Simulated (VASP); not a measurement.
# AlInAsP (Pmm2) in VASP: a series of runs

AlInAsP is run at these levels: PBEsol; tasks: single point.

All numbers are computed with VASP 6.6.1; they aren't measurements. Logs are shortened: lines on timing, memory, paths and dates and some standing lists are left out, and cuts for length are marked.

### 1 The cell of the first run

It takes space group Pmm2 (No. 25, orthorhombic). The conventional cell has a = 4.156 Å, b = 4.156 Å, c = 11.310 Å, α = 90.00°, β = 90.00°, γ = 90.00°. Within 3.4 Å of In (site symmetry mm2) lie 2 P at 2.54 Å and 2 As at 2.61 Å. Within 3.4 Å of In (site symmetry mm2) lie 4 P at 2.55 Å. Al (site symmetry mm2) has 2 P at 2.42 Å and 2 As at 2.48 Å within 3.2 Å. Within 3.3 Å of Al (site symmetry mm2) lie 4 As at 2.47 to 2.49 Å. Within 3.4 Å of P (site symmetry mm2) lie 4 In at 2.54 to 2.55 Å. P (site symmetry mm2) has 2 Al at 2.42 Å and 2 In at 2.55 Å within 3.2 Å. Within 3.3 Å of As (site symmetry mm2) lie 4 Al at 2.48 to 2.49 Å. As (site symmetry mm2) has 2 Al at 2.47 Å and 2 In at 2.61 Å within 3.3 Å.

### 2 Single point, PBEsol

INCAR

```
SYSTEM = AlInAsP
PREC = Accurate ; ENCUT = 400
EDIFF = 1E-6 ; ISMEAR = -1
SIGMA = 0.05 ; LREAL = .FALSE.
LASPH = .TRUE. ; NELM = 120
ALGO = Normal ; ISIF = 2
LWAVE = .FALSE. ; LCHARG = .FALSE.
GGA = PS ; NBANDS = 36
GGA_COMPAT = .FALSE.
```

KPOINTS

```
Automatic mesh
0
G
  6 6 2
  0 0 0
```

POSCAR

```
AlInAsP
1.0
    2.9390050000      2.9390050000      0.0000000000
   -2.9390050000      2.9390050000      0.0000000000
    0.0000000000      0.0000000000     11.3097970523
In Al P As
2 2 2 2
Direct
    0.0000000000      0.0000000000      0.0075070000
    0.5000000000      0.5000000000      0.2673610000
    0.0000000000      0.0000000000      0.5079690000
    0.5000000000      0.5000000000      0.7485570000
    0.5000000000      0.0000000000      0.1373480000
    0.0000000000      0.5000000000      0.3986630000
    0.5000000000      0.0000000000      0.6280250000
    0.0000000000      0.5000000000      0.8671780000
```

Potentials or basis: VASP PAW PBE potentials, release 64 (In_d, Al, P, As).

Started as:

```bash
> cat potpaw_PBE.64/In_d/POTCAR potpaw_PBE.64/Al/POTCAR potpaw_PBE.64/P/POTCAR potpaw_PBE.64/As/POTCAR > POTCAR
> mpirun -np 1 vasp_std > vasp.out
```

OUTCAR:

```text
SYSTEM = AlInAsP
   PREC = Accurate
   ENCUT = 400
   EDIFF = 1E-6
   ISMEAR = -1
   LREAL = .FALSE.
   LASPH = .TRUE.
   NELM = 120
   ISIF = 2
   GGA = PS

 ion  position               nearest neighbor table
   1  0.000  0.000  0.008-   5 2.54   5 2.54   8 2.61   8 2.61
   2  0.500  0.500  0.267-   5 2.55   5 2.55   6 2.55   6 2.55
   3  0.000  0.000  0.508-   6 2.42   6 2.42   7 2.48   7 2.48
   4  0.500  0.500  0.749-   8 2.47   8 2.47   7 2.49   7 2.49
   5  0.500  0.000  0.137-   1 2.54   1 2.54   2 2.55   2 2.55
   6  0.000  0.500  0.399-   3 2.42   3 2.42   2 2.55   2 2.55
   7  0.500  0.000  0.628-   3 2.48   3 2.48   4 2.49   4 2.49
   8  0.000  0.500  0.867-   4 2.47   4 2.47   1 2.61   1 2.61

  LATTYP: Found a simple tetragonal cell.
 ALAT       =     4.1563807309
 C/A-ratio  =     2.7210685894

  Lattice vectors:

 A1 = (   2.9390050000,   2.9390050000,   0.0000000000)
 A2 = (  -2.9390050000,   2.9390050000,   0.0000000000)
 A3 = (   0.0000000000,   0.0000000000,  11.3097970523)

Analysis of symmetry for initial positions (statically):
=====================================================================
 Subroutine PRICEL returns:
 Original cell was already a primitive cell.

 Routine SETGRP: Setting up the symmetry group for a
 simple tetragonal supercell.

 Subroutine GETGRP returns: Found  4 space group operations
 (whereof  4 operations were pure point group operations)
 out of a pool of 16 trial point group operations.

The static configuration has the point symmetry C_2v.

Analysis of symmetry for dynamics (positions and initial velocities):
=====================================================================
 Subroutine PRICEL returns:
 Original cell was already a primitive cell.

 Routine SETGRP: Setting up the symmetry group for a
 simple tetragonal supercell.

 Subroutine GETGRP returns: Found  4 space group operations
 (whereof  4 operations were pure point group operations)
 out of a pool of 16 trial point group operations.

The dynamic configuration has the point symmetry C_2v.

 Subroutine INISYM returns: Found  4 space group operations
 (whereof  4 operations are pure point group operations),
 and found     1 'primitive' translations

----------------------------------------------------------------------------------------

                                     Primitive cell

  volume of cell :     195.3824

  direct lattice vectors                    reciprocal lattice vectors
     2.939005000  2.939005000  0.000000000     0.170125604  0.170125604  0.000000000
    -2.939005000  2.939005000  0.000000000    -0.170125604  0.170125604  0.000000000
     0.000000000  0.000000000 11.309797052     0.000000000  0.000000000  0.088418916

  length of vectors
     4.156380731  4.156380731 11.309797052     0.240593936  0.240593936  0.088418916

  position of ions in fractional coordinates (direct lattice)
     0.000000000  0.000000000  0.007507000
     0.500000000  0.500000000  0.267361000
     0.000000000  0.000000000  0.507969000
     0.500000000  0.500000000  0.748557000
     0.500000000  0.000000000  0.137348000
     0.000000000  0.500000000  0.398663000
     0.500000000  0.000000000  0.628025000
     0.000000000  0.500000000  0.867178000

  ion indices of the primitive-cell ions
   primitive index   ion index
                 1           1
                 2           2
                 3           3
                 4           4
                 5           5
                 6           6
                 7           7
                 8           8

----------------------------------------------------------------------------------------

 KPOINTS: Automatic mesh

Automatic generation of k-mesh.
 Grid dimensions read from file:
 generate k-points for:    6    6    2

 Generating k-lattice:

  Cartesian coordinates                     Fractional coordinates (reciprocal lattice)
     0.028354267  0.028354267  0.000000000     0.166666667  0.000000000  0.000000000
    -0.028354267  0.028354267  0.000000000     0.000000000  0.166666667  0.000000000
     0.000000000  0.000000000  0.044209458     0.000000000  0.000000000  0.500000000

  Length of vectors
     0.040098989  0.040098989  0.044209458

  Shift w.r.t. Gamma in fractional coordinates (k-lattice)
     0.000000000  0.000000000  0.000000000

 Subroutine IBZKPT returns following result:
 ===========================================

 Found     32 irreducible k-points:

 Following reciprocal coordinates:
            Coordinates               Weight
  0.000000  0.000000  0.000000      1.000000
  0.166667  0.000000  0.000000      2.000000
  0.000000  0.166667  0.000000      2.000000
  0.333333  0.000000  0.000000      2.000000
  0.000000  0.333333  0.000000      2.000000
  0.500000  0.000000  0.000000      1.000000
[... 16 lines left out ...]
  0.000000  0.500000  0.500000      1.000000
  0.166667  0.166667  0.500000      4.000000
 [... further k-points ...]
   k-points           NKPTS =     32   k-points in BZ     NKDIM =     32   number of bands    NBANDS=     36
   number of dos      NEDOS =    301   number of ions     NIONS =      8
   total plane-waves  NPLWV =  62720
   dimension x,y,z NGX =    28 NGY =   28 NGZ =   80
   dimension x,y,z NGXF=    56 NGYF=   56 NGZF=  160
   ions per type =               2   2   2   2
   NGX,Y,Z   is equivalent  to a cutoff of  11.20, 11.20, 11.76 a.u.
   NGXF,Y,Z  is equivalent  to a cutoff of  22.40, 22.40, 23.52 a.u.
 SYSTEM =  AlInAsP
   PREC   = accura    normal or accurate (medium, high low for compatibility)
   ISTART =      0    job   : 0-new  1-cont  2-samecut
   ICHARG =      2    charge: 1-file 2-atom 10-const
   ISPIN  =      1    spin polarized calculation?
   LNONCOLLINEAR =      F non collinear calculations
   LSORBIT =      F    spin-orbit coupling
   LASPH  =      T    aspherical Exc in radial PAW
   ENCUT  =  400.0 eV  29.40 Ry    5.42 a.u.   6.78  6.78 18.44*2*pi/ulx,y,z
   NELM   =    120;   NELMIN=  2; NELMDL= -5     # of ELM steps
   EDIFF  = 0.1E-05   stopping-criterion for ELM
   LREAL  =      F    real-space projection
   EDIFFG = 0.1E-04   stopping-criterion for IOM
   NSW    =      0    number of steps for IOM
   IBRION =     -1    ionic relax: 0-MD 1-quasi-New 2-CG
   NFREE  =      0    steps in history (QN), initial steepest desc. (CG)
   ISIF   =      2    stress and relaxation
   ISYM   =      2    0-nonsym 1-usesym 2-fastsym
   POTIM  = 0.5000    time-step for ionic-motion
   TEBEG  =    0.0;   TEEND  =   0.0 temperature during run
   PSTRESS=    0.0 pullay stress
   NELECT =      52.0000    total number of electrons
   NUPDOWN=      -1.0000    fix difference up-down
   EMIN   =  10.00;   EMAX   =-10.00  energy-range for DOS
   EFERMI =   0.00;   METHOD = LEGACY
   ISMEAR =    -1;   SIGMA  =   0.05  broadening in eV -4-tet -1-fermi 0-gaus
   EFERMI_NEDOS =   21; number of points for ismear=-14 and -15
   IALGO  =     38    algorithm
   IMIX   =      4    mixing-type and parameters
     AMIX     =   0.40;   BMIX     =  1.00
     AMIX_MAG =   1.60;   BMIX_MAG =  1.00
  volume/ion in A,a.u.               =      24.42       164.81
  Fermi-wavevector in a.u.,A,eV,Ry     =   1.053046  1.989969 15.087589  1.108906
  Thomas-Fermi vector in A             =   2.188153
   LORBIT       =      0    0 simple, 1 ext, 2 COOP (PROOUT), +10 PAW based schemes
   GGA     = PS    functional components
   LHFCALC =     F    Hartree Fock is set to
   AEXX    =    0.0000 exact exchange contribution
   IVDW    =     0    specifies the selected vdW correction
   LEPSILON=     F    determine dielectric tensor
   LRPA    =     F    only Hartree local field effects (RPA)
 non-spin polarized calculation
  energy-cutoff  :      400.00
  volume of cell :      195.38
 maximum number of plane-waves:      3581
   NGX = 13   NGY = 13   NGZ = 37

 number of electron      51.9999999 magnetization

 Free energy of the ion-electron system (eV)
  ---------------------------------------------------
  ext. energy  EPLUGINS =         0.00000000
  ---------------------------------------------------
  free energy    TOTEN  =       -38.43699780 eV

  energy without entropy =      -38.43699585  energy(sigma->0) =      -38.43699683

 E-fermi :   4.8639     XC(G=0):  -9.2652

 val. band max:        4.3395599622   @ k =   0.0000   0.0000   0.0000
 cond. band min:       5.3495059222   @ k =   0.0000   0.0000   0.0000
 fundamental gap:      1.0099459600
 Fermi energy:         4.8639063229

 k-point     1 :       0.0000    0.0000    0.0000
  band No.  band energies     occupation
      1      -9.8870      2.00000
      2      -9.7915      2.00000
      3      -9.7258      2.00000
      4      -9.7231      2.00000
      5      -9.6648      2.00000
      6      -9.6625      2.00000
[... 28 lines left out ...]
     35       8.4573      0.00000
     36       8.4575      0.00000

 k-point     2 :       0.1667    0.0000    0.0000
  band No.  band energies     occupation
      1      -9.8766      2.00000
      2      -9.7850      2.00000
      3      -9.7387      2.00000
      4      -9.7233      2.00000
      5      -9.6802      2.00000
      6      -9.6655      2.00000
[... 28 lines left out ...]
     35       8.5978      0.00000
     36       9.1149      0.00000

 k-point     3 :       0.0000    0.1667    0.0000
  band No.  band energies     occupation
      1      -9.8776      2.00000
      2      -9.7850      2.00000
      3      -9.7438      2.00000
      4      -9.7198      2.00000
      5      -9.6779      2.00000
      6      -9.6690      2.00000
[... 28 lines left out ...]
     35       8.6302      0.00000
     36       8.9797      0.00000
[... 742 lines left out ...]
 k-point    23 :       0.0000    0.5000    0.5000
  band No.  band energies     occupation
      1      -9.8691      2.00000
      2      -9.8031      2.00000
      3      -9.7655      2.00000
      4      -9.7057      2.00000
      5      -9.6978      2.00000
      6      -9.6867      2.00000
[... 28 lines left out ...]
     35       9.0715      0.00000
     36       9.2046      0.00000

 k-point    24 :       0.1667    0.1667    0.5000
  band No.  band energies     occupation
      1      -9.8710      2.00000
      2      -9.7793      2.00000
      3      -9.7557      2.00000
      4      -9.7175      2.00000
      5      -9.6803      2.00000
      6      -9.6743      2.00000
[... 28 lines left out ...]
     35       9.0060      0.00000
     36       9.2308      0.00000

 [... further k-points ...]
[... 5 lines left out ...]
  --------------------------------------------------------------------------------------
  -------------------------------------------------------------------------------------
  Total       -1.9211010     -1.9211010      0.0995867      0.1954453      0.0000000      0.0000000
  in kB      -15.7534368    -15.7534368      0.8166322      1.6026931      0.0000000      0.0000000
  external PRESSURE =     -10.2300805 kB  Pullay stress =       0.0000000 kB

 VOLUME and BASIS-vectors are now :
 -----------------------------------------------------------------------------
  energy-cutoff  :      400.00
  volume of cell :      195.38
      direct lattice vectors                 reciprocal lattice vectors
     2.939005000  2.939005000  0.000000000     0.170125604  0.170125604  0.000000000
    -2.939005000  2.939005000  0.000000000    -0.170125604  0.170125604  0.000000000
     0.000000000  0.000000000 11.309797052     0.000000000  0.000000000  0.088418916

 POSITION                                       TOTAL-FORCE (eV/Angst)
 -----------------------------------------------------------------------------------
      0.00000      0.00000      0.08490         0.000000      0.000000      0.006379
      0.00000      2.93900      3.02380        -0.000000     -0.000000     -0.005960
      0.00000      0.00000      5.74503         0.000000      0.000000     -0.021185
      0.00000      2.93900      8.46603         0.000000      0.000000     -0.008190
      1.46950      1.46950      1.55338         0.000000      0.000000      0.007114
     -1.46950      1.46950      4.50880         0.000000      0.000000      0.004356
      1.46950      1.46950      7.10284         0.000000      0.000000      0.002378
     -1.46950      1.46950      9.80761         0.000000      0.000000      0.015108
 -----------------------------------------------------------------------------------
    total drift:                                0.000000     -0.000000      0.000272

  FREE ENERGIE OF THE ION-ELECTRON SYSTEM (eV)
  ---------------------------------------------------
  free  energy   TOTEN  =       -38.4369978040 eV

  energy  without entropy=      -38.4369958527  energy(sigma->0) =      -38.43699683
```

Run time: 5.4 min. Hardware: 1 thread of Intel Xeon 8481C, shared host; peak memory 0.32 GiB.

What came out:

- Free energy: -38.4370 eV
- Pressure: -1.0 GPa
- Largest force: 0.021 eV/Å
- Band gap on the k mesh: 1.01 eV

Forces on the atoms (eV/Å):
```
In   0.000  0.000  0.006
In   0.000  0.000 -0.006
Al   0.000  0.000 -0.021
Al   0.000  0.000 -0.008
P    0.000  0.000  0.007
P    0.000  0.000  0.004
As   0.000  0.000  0.002
As   0.000  0.000  0.015
```

Stress tensor (GPa, compression positive):
```
-1.58  0.16  0.00
 0.16 -1.58  0.00
 0.00  0.00  0.08
```

Caveat: the PAW data sets were made with another functional, which shifts forces and pressure a little; spin-orbit coupling is left out, which moves the levels of the heavy elements.

(Continued in part 2 of 2.)
